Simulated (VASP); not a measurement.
# Cr (Im-3m) in VASP: a series of runs

Cr is run at these levels: PBEsol; tasks: single point.

Program: VASP 6.6.1. These are calculated values, not measurements. Logs are shortened: lines on timing, memory, paths and dates and some standing lists are left out, and cuts for length are marked.

### Step 1. The cell of the first run

It takes space group Im-3m (No. 229, cubic). Conventional cell: a = 2.815 Å, b = 2.815 Å, c = 2.815 Å, α = 90.00°, β = 90.00°, γ = 90.00°. Within 3.2 Å of Cr (site symmetry m-3m) lie 14 Cr at 2.44 to 2.82 Å.

### Step 2. Single point, PBEsol

The input, INCAR:

```
SYSTEM = Cr
PREC = Accurate
ENCUT = 500
EDIFF = 1E-6
ISMEAR = 0
SIGMA = 0.1
LREAL = .FALSE.
LASPH = .TRUE.
NELM = 120
ALGO = Normal
ISIF = 2
LWAVE = .FALSE.
LCHARG = .FALSE.
GGA = PS
NBANDS = 12
GGA_COMPAT = .FALSE.
```

The input, KPOINTS:

```
Automatic mesh
0
G
  10 10 10
  0 0 0
```

The input, POSCAR:

```
Cr
1.0
   -1.4076736655      1.4076736655      1.4076736655
    1.4076736655     -1.4076736655      1.4076736655
    1.4076736655      1.4076736655     -1.4076736655
Cr
1
Direct
    0.0000000000      0.0000000000      0.0000000000
```

Potentials or basis: VASP PAW PBE potentials, release 64 (Cr_pv).

On the command line:

```console
$ cat potpaw_PBE.64/Cr_pv/POTCAR > POTCAR
$ mpirun -np 1 vasp_std > vasp.out
```

OUTCAR:

```text
SYSTEM = Cr
   PREC = Accurate
   ENCUT = 500
   EDIFF = 1E-6
   ISMEAR = 0
   LREAL = .FALSE.
   LASPH = .TRUE.
   NELM = 120
   ISIF = 2
   GGA = PS

 ion  position               nearest neighbor table
   1  0.000  0.000  0.000-

  LATTYP: Found a body centered cubic cell.
 ALAT       =     2.8153473310

  Lattice vectors:

 A1 = (  -1.4076736655,   1.4076736655,   1.4076736655)
 A2 = (   1.4076736655,  -1.4076736655,   1.4076736655)
 A3 = (   1.4076736655,   1.4076736655,  -1.4076736655)

Analysis of symmetry for initial positions (statically):
=====================================================================
 Subroutine PRICEL returns:
 Original cell was already a primitive cell.

 Routine SETGRP: Setting up the symmetry group for a
 body centered cubic supercell.

 Subroutine GETGRP returns: Found 48 space group operations
 (whereof 48 operations were pure point group operations)
 out of a pool of 48 trial point group operations.

The static configuration has the point symmetry O_h .

Analysis of symmetry for dynamics (positions and initial velocities):
=====================================================================
 Subroutine PRICEL returns:
 Original cell was already a primitive cell.

 Routine SETGRP: Setting up the symmetry group for a
 body centered cubic supercell.

 Subroutine GETGRP returns: Found 48 space group operations
 (whereof 48 operations were pure point group operations)
 out of a pool of 48 trial point group operations.

The dynamic configuration has the point symmetry O_h .

 Subroutine INISYM returns: Found 48 space group operations
 (whereof 48 operations are pure point group operations),
 and found     1 'primitive' translations

----------------------------------------------------------------------------------------

                                     Primitive cell

  volume of cell :      11.1575

  direct lattice vectors                    reciprocal lattice vectors
    -1.407673665  1.407673665  1.407673665     0.000000000  0.355195961  0.355195961
     1.407673665 -1.407673665  1.407673665     0.355195961  0.000000000  0.355195961
     1.407673665  1.407673665 -1.407673665     0.355195961  0.355195961  0.000000000

  length of vectors
     2.438162309  2.438162309  2.438162309     0.502322945  0.502322945  0.502322945

  position of ions in fractional coordinates (direct lattice)
     0.000000000  0.000000000  0.000000000

[... 82 lines left out ...]
   ISYM   =      2    0-nonsym 1-usesym 2-fastsym
   POTIM  = 0.5000    time-step for ionic-motion
   TEBEG  =    0.0;   TEEND  =   0.0 temperature during run
   PSTRESS=    0.0 pullay stress
   NELECT =      12.0000    total number of electrons
   NUPDOWN=      -1.0000    fix difference up-down
   EMIN   =  10.00;   EMAX   =-10.00  energy-range for DOS
   EFERMI =   0.00;   METHOD = LEGACY
   ISMEAR =     0;   SIGMA  =   0.10  broadening in eV -4-tet -1-fermi 0-gaus
   EFERMI_NEDOS =   21; number of points for ismear=-14 and -15
   IALGO  =     38    algorithm
   IMIX   =      4    mixing-type and parameters
     AMIX     =   0.40;   BMIX     =  1.00
     AMIX_MAG =   1.60;   BMIX_MAG =  1.00
  volume/ion in A,a.u.               =      11.16        75.29
  Fermi-wavevector in a.u.,A,eV,Ry     =   1.677310  3.169656 38.278194  2.813368
  Thomas-Fermi vector in A             =   2.761598
   LORBIT       =      0    0 simple, 1 ext, 2 COOP (PROOUT), +10 PAW based schemes
   GGA     = PS    functional components
   LHFCALC =     F    Hartree Fock is set to
   AEXX    =    0.0000 exact exchange contribution
   IVDW    =     0    specifies the selected vdW correction
   LEPSILON=     F    determine dielectric tensor
   LRPA    =     F    only Hartree local field effects (RPA)
 non-spin polarized calculation
 Gauss-broadening in eV      SIGMA  =   0.10
  energy-cutoff  :      500.00
  volume of cell :       11.16
 maximum number of plane-waves:       321
 NGX is ok and might be reduce to    18

 number of electron      12.0000012 magnetization

 Free energy of the ion-electron system (eV)
  ---------------------------------------------------
  ext. energy  EPLUGINS =         0.00000000
  ---------------------------------------------------
  free energy    TOTEN  =       -10.23496107 eV

  energy without entropy =      -10.23045540  energy(sigma->0) =      -10.23270824

 E-fermi :  11.3658     XC(G=0): -14.0411

 val. band max:       11.3122291868   @ k =   0.1000   0.1000   0.0000
 cond. band min:      11.4122144588   @ k =   0.4000   0.0000   0.0000
 fundamental gap:      0.0999852720
 Fermi energy:        11.3657864989

 k-point     1 :       0.0000    0.0000    0.0000
  band No.  band energies     occupation
      1     -31.2277      2.00000
      2     -31.2277      2.00000
      3     -31.2277      2.00000
      4       3.3179      2.00000
      5      10.3541      2.00000
      6      10.3541      2.00000
      7      10.3541      2.00000
      8      12.4749      0.00000
      9      12.4749      0.00000
     10      18.4040      0.00000
     11      33.8851      0.00000
     12      33.8851      0.00000
[... 331 lines left out ...]
 k-point    24 :      -0.3000    0.3000    0.1000
  band No.  band energies     occupation
      1     -31.9008      2.00000
      2     -31.4757      2.00000
      3     -31.3076      2.00000
      4       6.6016      2.00000
      5       9.5653      2.00000
      6       9.8699      2.00000
      7      11.7421      0.00000
      8      12.6450      0.00000
      9      13.1739      0.00000
     10      18.4036      0.00000
     11      26.9866      0.00000
     12      30.6550      0.00000

 [... further k-points ...]

------------------------ aborting loop because EDIFF is reached ----------------------------------------

  FORCE on cell =-STRESS in cart. coord.  units (eV):
  Direction    XX          YY          ZZ          XY          YZ          ZX
  --------------------------------------------------------------------------------------
  -------------------------------------------------------------------------------------
  Total       -0.0350015     -0.0350015     -0.0350015      0.0000000      0.0000000      0.0000000
  in kB       -5.0260987     -5.0260987     -5.0260987      0.0000000      0.0000000      0.0000000
  external PRESSURE =      -5.0260987 kB  Pullay stress =       0.0000000 kB

 VOLUME and BASIS-vectors are now :
 -----------------------------------------------------------------------------
  energy-cutoff  :      500.00
  volume of cell :       11.16
      direct lattice vectors                 reciprocal lattice vectors
    -1.407673665  1.407673665  1.407673665     0.000000000  0.355195961  0.355195961
     1.407673665 -1.407673665  1.407673665     0.355195961  0.000000000  0.355195961
     1.407673665  1.407673665 -1.407673665     0.355195961  0.355195961  0.000000000

 POSITION                                       TOTAL-FORCE (eV/Angst)
 -----------------------------------------------------------------------------------
      0.00000      0.00000      0.00000        -0.000000      0.000000     -0.000000
 -----------------------------------------------------------------------------------
    total drift:                                0.000000      0.000000      0.000000

  FREE ENERGIE OF THE ION-ELECTRON SYSTEM (eV)
  ---------------------------------------------------
  free  energy   TOTEN  =       -10.2349610729 eV

  energy  without entropy=      -10.2304554022  energy(sigma->0) =      -10.23270824
```

stdout:

```text
POSCAR found type information on POSCAR Cr
 POSCAR found :  1 types and       1 ions
 scaLAPACK will be used
 -----------------------------------------------------------------------------
|                                                                             |
|                                                                             |
|     You enforced a specific xc type in the INCAR file but a different       |
|     I HOPE YOU KNOW WHAT YOU ARE DOING!                                     |
|                                                                             |
 -----------------------------------------------------------------------------

 LDA part: xc-table for (Slater+PW92), standard interpolation
 POSCAR, INCAR and KPOINTS ok, starting setup
 FFT: planning ... GRIDC
 FFT: planning ... GRID_SOFT
 FFT: planning ... GRID
 WAVECAR not read
 entering main loop
```

It took 5.6 s on 1 thread of Intel Xeon 8481C, shared host; peak memory 0.12 GiB.

Results:

- Free energy: -10.2350 eV
- Pressure: -0.5 GPa
- Band gap on the k mesh: zero (bands 6 and 7 overlap by 3.54 eV)

Levels at points of the mesh, in eV from the Fermi level:
```tsv
k point	band 3	band 4	band 5	band 6	band 7	band 8	band 9	band 10
(0.00, 0.00, 0.00)	-42.59	-8.05	-1.01	-1.01	-1.01	1.11	1.11	7.04
(0.50, 0.00, 0.00)	-42.60	-4.68	-2.64	1.13	1.16	1.47	2.95	7.04
(0.50, 0.50, 0.50)	-43.30	-4.61	-4.61	2.53	2.53	2.53	7.04	10.85
```

Caveat: an empty level that is flat over the whole mesh can mark a ghost state of the potentials, or a narrow d or f band; the PAW data sets were made with another functional, which shifts forces and pressure a little; the run has no spin polarisation.

### Step 3. Single point, PBEsol

INCAR is that of step 2.

The input, KPOINTS:

```
regular mesh
0
G
  20 20 20
  0 0 0
```

The input, POSCAR:

```
Cr
1.0
   -1.4070850488      1.4070850488      1.4070850488
    1.4070850488     -1.4070850488      1.4070850488
    1.4070850488      1.4070850488     -1.4070850488
Cr
1
Direct
    0.0000000000      0.0000000000      0.0000000000
```

Potentials or basis: VASP PAW PBE potentials, release 64 (Cr_pv).

On the command line:

```console
$ cat potpaw_PBE.64/Cr_pv/POTCAR > POTCAR
$ mpirun -np 1 vasp_std > vasp.out
```

OUTCAR:

```text
SYSTEM = Cr
   PREC = Accurate
   ENCUT = 500
   EDIFF = 1E-6
   ISMEAR = 0
   LREAL = .FALSE.
   LASPH = .TRUE.
   NELM = 120
   ISIF = 2
   GGA = PS

 ion  position               nearest neighbor table
   1  0.000  0.000  0.000-

  LATTYP: Found a body centered cubic cell.
 ALAT       =     2.8141700976

  Lattice vectors:

 A1 = (  -1.4070850488,   1.4070850488,   1.4070850488)
 A2 = (   1.4070850488,  -1.4070850488,   1.4070850488)
 A3 = (   1.4070850488,   1.4070850488,  -1.4070850488)

Analysis of symmetry for initial positions (statically):
=====================================================================
 Subroutine PRICEL returns:
 Original cell was already a primitive cell.

 Routine SETGRP: Setting up the symmetry group for a
 body centered cubic supercell.

 Subroutine GETGRP returns: Found 48 space group operations
 (whereof 48 operations were pure point group operations)
 out of a pool of 48 trial point group operations.

The static configuration has the point symmetry O_h .

Analysis of symmetry for dynamics (positions and initial velocities):
=====================================================================
 Subroutine PRICEL returns:
 Original cell was already a primitive cell.

 Routine SETGRP: Setting up the symmetry group for a
 body centered cubic supercell.

 Subroutine GETGRP returns: Found 48 space group operations
 (whereof 48 operations were pure point group operations)
 out of a pool of 48 trial point group operations.

The dynamic configuration has the point symmetry O_h .

 Subroutine INISYM returns: Found 48 space group operations
 (whereof 48 operations are pure point group operations),
 and found     1 'primitive' translations

----------------------------------------------------------------------------------------

                                     Primitive cell

[... 113 lines left out ...]
   GGA     = PS    functional components
   LHFCALC =     F    Hartree Fock is set to
   AEXX    =    0.0000 exact exchange contribution
   IVDW    =     0    specifies the selected vdW correction
   LEPSILON=     F    determine dielectric tensor
   LRPA    =     F    only Hartree local field effects (RPA)
 non-spin polarized calculation
 Gauss-broadening in eV      SIGMA  =   0.10
  energy-cutoff  :      500.00
  volume of cell :       11.14
 maximum number of plane-waves:       321
 NGX is ok and might be reduce to    18

 number of electron      12.0000013 magnetization

 Free energy of the ion-electron system (eV)
  ---------------------------------------------------
  ext. energy  EPLUGINS =         0.00000000
  ---------------------------------------------------
  free energy    TOTEN  =       -10.24547220 eV

  energy without entropy =      -10.24221731  energy(sigma->0) =      -10.24384476

 E-fermi :  11.3614     XC(G=0): -14.0460

 val. band max:       11.3573784384   @ k =   0.1000   0.0500   0.0500
 cond. band min:      11.3777093384   @ k =   0.4500   0.1000  -0.0000
 fundamental gap:      0.0203308999
 Fermi energy:        11.3613966580

 k-point     1 :       0.0000    0.0000    0.0000
  band No.  band energies     occupation
      1     -31.1864      2.00000
      2     -31.1864      2.00000
      3     -31.1864      2.00000
      4       3.3320      2.00000
      5      10.3871      2.00000
      6      10.3871      2.00000
      7      10.3871      2.00000
      8      12.5109      0.00000
      9      12.5109      0.00000
     10      18.4531      0.00000
     11      33.9110      0.00000
     12      33.9110      0.00000
[... 331 lines left out ...]
 k-point    24 :       0.2500    0.1000    0.0000
  band No.  band energies     occupation
      1     -31.8881      2.00000
      2     -31.4112      2.00000
      3     -31.2263      2.00000
      4       6.5694      2.00000
      5       9.2774      2.00000
      6       9.8427      2.00000
      7      12.1276      0.00000
      8      12.8163      0.00000
      9      13.2052      0.00000
     10      18.4526      0.00000
     11      26.8760      0.00000
     12      29.9041      0.00000

 [... further k-points ...]

------------------------ aborting loop because EDIFF is reached ----------------------------------------

  FORCE on cell =-STRESS in cart. coord.  units (eV):
  Direction    XX          YY          ZZ          XY          YZ          ZX
  --------------------------------------------------------------------------------------
  -------------------------------------------------------------------------------------
  Total       -0.0483254     -0.0483254     -0.0483254      0.0000000     -0.0000000      0.0000000
  in kB       -6.9480795     -6.9480795     -6.9480795      0.0000000     -0.0000000      0.0000000
  external PRESSURE =      -6.9480795 kB  Pullay stress =       0.0000000 kB

 VOLUME and BASIS-vectors are now :
 -----------------------------------------------------------------------------
  energy-cutoff  :      500.00
  volume of cell :       11.14
      direct lattice vectors                 reciprocal lattice vectors
    -1.407085049  1.407085049  1.407085049     0.000000000  0.355344548  0.355344548
     1.407085049 -1.407085049  1.407085049     0.355344548  0.000000000  0.355344548
     1.407085049  1.407085049 -1.407085049     0.355344548  0.355344548  0.000000000

 POSITION                                       TOTAL-FORCE (eV/Angst)
 -----------------------------------------------------------------------------------
      0.00000      0.00000      0.00000         0.000000     -0.000000      0.000000
 -----------------------------------------------------------------------------------
    total drift:                                0.000000      0.000000      0.000000

  FREE ENERGIE OF THE ION-ELECTRON SYSTEM (eV)
  ---------------------------------------------------
  free  energy   TOTEN  =       -10.2454722023 eV

  energy  without entropy=      -10.2422173104  energy(sigma->0) =      -10.24384476
```

stdout:

```text
POSCAR found type information on POSCAR Cr
 POSCAR found :  1 types and       1 ions
 scaLAPACK will be used
 -----------------------------------------------------------------------------
|                                                                             |
|                                                                             |
|     You enforced a specific xc type in the INCAR file but a different       |
|     I HOPE YOU KNOW WHAT YOU ARE DOING!                                     |
|                                                                             |
 -----------------------------------------------------------------------------

 LDA part: xc-table for (Slater+PW92), standard interpolation
 POSCAR, INCAR and KPOINTS ok, starting setup
 FFT: planning ... GRIDC
 FFT: planning ... GRID_SOFT
 FFT: planning ... GRID
 WAVECAR not read
 entering main loop
```

It took 22 s on 1 thread of Intel Xeon 8481C, shared host; peak memory 0.14 GiB.

Results:

- Free energy: -10.2455 eV
- Pressure: -0.7 GPa
- Band gap on the k mesh: zero (bands 6 and 7 overlap by 3.55 eV)

Caveat: the PAW data sets were made with another functional, which shifts forces and pressure a little; the run has no spin polarisation. Spin polarisation is off, so any magnetic state and its effect on volume and gap are missing.

### Step 4. Single point, PBEsol

This run uses another cell than the first one, of 11.99 Å³/atom.

The input, INCAR:

```
ALGO     = Normal         # electronic algorithm
EDIFF    = 1E-6           # SCF threshold, eV
ENCUT    = 500            # plane-wave cutoff, eV
GGA      = PS             # functional
GGA_COMPAT= F            
ISIF     = 2              # what is computed and relaxed
ISMEAR   = 0              # smearing method
LASPH    = T              # aspherical terms in the spheres
LCHARG   = F              # write CHGCAR
LREAL    = F              # projectors in reciprocal space
LWAVE    = F              # write WAVECAR
NBANDS   = 12             # bands
NELM     = 120            # most SCF steps
PREC     = Accurate       # precision mode
SIGMA    = 0.1            # smearing width, eV
```

The input, KPOINTS:

```
k-points
0
Gamma
  8 8 8
```

The input, POSCAR:

```
Cr
1.0
   -1.4419500000      1.4419500000      1.4419500000
    1.4419500000     -1.4419500000      1.4419500000
    1.4419500000      1.4419500000     -1.4419500000
Cr
1
Direct
    0.0000000000      0.0000000000      0.0000000000
```

On the command line:

```console
$ cat potpaw_PBE.64/Cr_pv/POTCAR > POTCAR
$ mpirun -np 1 vasp_std > vasp.out
```

It took 6.9 s on 1 thread of Intel Xeon 8481C, shared host; peak memory 0.12 GiB.

The run converged. Its results:

```yaml
Free_energy: -10.1895 eV
Pressure: -17.8 GPa
Band_gap_on_the_k_mesh: zero (bands 6 and 7 overlap by 3.20 eV)
```

Levels at points of the mesh, in eV from the Fermi level:
| k point | band 3 | band 4 | band 5 | band 6 | band 7 | band 8 | band 9 | band 10 |
| --- | --- | --- | --- | --- | --- | --- | --- | --- |
| (0.00, 0.00, 0.00) | -42.49 | -7.57 | -0.71 | -0.71 | -0.71 | 1.22 | 1.22 | 7.19 |
| (0.50, 0.00, 0.00) | -42.49 | -4.10 | -2.17 | 1.20 | 1.22 | 1.53 | 2.86 | 7.19 |
| (0.50, 0.50, 0.50) | -43.05 | -3.95 | -3.95 | 2.49 | 2.49 | 2.49 | 7.19 | 10.41 |

Caveat: the k points lie up to 0.39 Å⁻¹ apart, too coarse for converged energies and pressures of a metal; the PAW data sets were made with another functional, which shifts forces and pressure a little; the run has no spin polarisation.

### Step 5. Overview

| cell | k mesh | gap on the mesh (eV) | pressure (GPa) |
| --- | --- | --- | --- |
| a = 2.438 Å, angles 109.5°, 1 atom | 10 × 10 × 10 | none | -0.5 |
| a = 2.437 Å, angles 109.5°, 1 atom | 20 × 20 × 20 | none | -0.7 |
| a = 2.498 Å, angles 109.5°, 1 atom | 8 × 8 × 8 | none | -17.8 |

Alike in all rows: task single point; level PBEsol; potentials or basis VASP PAW PBE potentials, release 64 (Cr_pv); no spin polarisation; cutoff (eV) 500; smearing gaussian 0.1 eV.

Caveats: some runs use coarse meshes; the PAW data sets were made with another functional, which shifts forces and pressure a little; the run has no spin polarisation; an empty level that is flat over the whole mesh can mark a ghost state of the potentials, or a narrow d or f band (at least some runs).

Absolute energies hang on the potentials; compare differences alone.

The gap in the log of VASP goes by the Fermi energy; the results here count the filled bands.